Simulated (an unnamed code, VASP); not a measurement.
Si4GePt: VASP beside the unnamed code

Contents of INCAR:

```
ALGO = Normal
EDIFF = 1E-7
EDIFFG = -0.04
ENCUT = 600
GGA = PE
IBRION = 2
ISIF = 3
ISMEAR = 0
LASPH = T
LCHARG = F
LREAL = F
LWAVE = F
NELM = 100
NSW = 90
PREC = Accurate
SIGMA = 0.1
```

KPOINTS

```
k-points
0
Gamma
  6 6 4
```

File POSCAR:

```
Si4GePt
1.0
    3.6053714500      0.0000000000      0.0000000000
   -1.8026857300      3.1223432700      0.0000000000
    0.0000000000      0.0000000000      7.2931772100
Si Ge Pt
4 1 1
Direct
    0.3333333300      0.6666666700      0.7665540000
    0.3333333300      0.6666666700      0.2334460000
    0.6666666700      0.3333333300      0.7665540000
    0.6666666700      0.3333333300      0.2334460000
    0.0000000000      0.0000000000      0.5000000000
    0.0000000000      0.0000000000      0.0000000000
```

Input for the unnamed code:

```yaml
crystal:
  lattice:
    - [3.60537145, 0.0, 0.0]
    - [-1.80268573, 3.12234327, 0.0]
    - [0.0, 0.0, 7.29317721]
  atoms:
    - { symbol: Si, position: [0.33333333, 0.66666667, 0.766554] }
    - { symbol: Si, position: [0.33333333, 0.66666667, 0.233446] }
    - { symbol: Si, position: [0.66666667, 0.33333333, 0.766554] }
    - { symbol: Si, position: [0.66666667, 0.33333333, 0.233446] }
    - { symbol: Ge, position: [0.0, 0.0, 0.5] }
    - { symbol: Pt, position: [0.0, 0.0, 0.0] }
basis:
  ecutwfc: 420
kpoints:
  mp_grid: { grid: [6, 6, 4] }
hamiltonian:
  xc: pbe
scf:
  occupations: { method: gaussian, width: 0.1 }
  lower_state_search: "off"
output:
  forces: true
  stress: true
  eigenvalues: true
relax:
  adjacent_minimum: "off"
  f_tol: 0.04
  max_steps: 70
  cell: { stress_tol: 0.4 }
```

Change from the starting cell: species swapped into the TaCrB4 type (P6/mmm, No. 191).

Alike in both runs: task relaxation of cell and atoms; functional PBE; k mesh 6 × 6 × 4; occupations gaussian, width 0.1 eV; no spin polarisation.

|  | VASP | unnamed code |
| --- | --- | --- |
| version | VASP 6.6.1 | unnamed code |
| potentials or method | VASP PAW PBE potentials, release 64 (Si, Ge_d, Pt), cutoff 600 eV | scalar-relativistic, plane waves, PAW |
| valence electrons in the cell | 40 | 48 |

The unnamed code gave:

- gap on the k mesh at the Fermi level, each at its own relaxed structure (eV): none
- relaxed volume (Å³/atom): 16.28
- relaxed length of the cell vector where the two differ most in proportion (Å): 5.974

Question: Which values does VASP return?

Answer: gap on the k mesh at the Fermi level, each at its own relaxed structure (eV): none; relaxed volume (Å³/atom): 16.27; relaxed length of the cell vector where the two differ most in proportion (Å): 5.973.

A gap of «none» marks a metal or a gap that the smearing closes. VASP's potentials hold 40 valence electrons a cell and the unnamed code's 48, so a difference there can come from the potentials and not from the codes.

Neither program's run includes spin-orbit coupling. Noted on VASP's run: the volume moved by over 15 %; too few bands were computed for a metal, which touches its energy and stress.

How long it took:

- unnamed code: 92 s of wall time on 1 thread of an Intel Xeon at 2.7 GHz, started by `dft run input.yaml --threads 1 --pin off --max-ram 2560MiB --backend cpu --events-out ev --progress --plain --runs-dir out`.

Each run was timed once on a shared host, so it is rough. The unnamed code's time covers its whole relaxation, of 17 steps. The unnamed code was a development build. These times show the scale of the cost.
